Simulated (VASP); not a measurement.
TeWSe: single point with PBE+D3(BJ)

The system is TeWSe, a slab with vacuum.

```xyz
3
Lattice="3.3410 0.0000 0.0000 -1.6705 2.8934 0.0000 0.0000 0.0000 32.0000" Properties=species:S:1:pos:R:3 pbc="T T T"
W     0.0000    0.0000   16.1005
Se    0.0000    1.9289   17.6823
Te    1.6705    0.9645   14.2103
```

```
Program             : VASP 6.6.1
Task                : single point
Functional          : PBE
Dispersion          : D3(BJ)
Potentials or basis : VASP PAW PBE potentials, release 64 (W_sv, Se, Te)
Cutoff              : 400 eV
k mesh              : 12 × 12 × 1
Occupations         : gaussian, width 0.01 eV
Spin                : no spin polarisation
```

```json
{
 "Largest force": "1.207 eV/Å",
 "Band gap on the k mesh": "0.07 eV (least direct gap 0.35 eV)",
 "Dispersion energy per atom": "-0.378 eV"
}
```

Forces in eV/Å, atoms in the order of the input:
```
W    0.000  0.000 -0.035
Se   0.000  0.000  1.207
Te   0.000  0.000 -1.172
```

Levels at points of the mesh, in eV from the valence-band top:
| k point | band 11 | band 12 | band 13 | band 14 | band 15 | band 16 |
| --- | --- | --- | --- | --- | --- | --- |
| (0.00, 0.00, 0.00) | -1.17 | -0.84 | -0.84 | 0.91 | 0.91 | 3.04 |
| (0.50, 0.00, 0.00) | -3.13 | -2.17 | -1.19 | 1.30 | 1.53 | 2.72 |

Wall time 3 min on 1 thread of Intel Xeon 8481C, on a shared host, peak memory 0.39 GiB.

Caveat: spin-orbit coupling is left out, which moves the levels of the heavy elements.
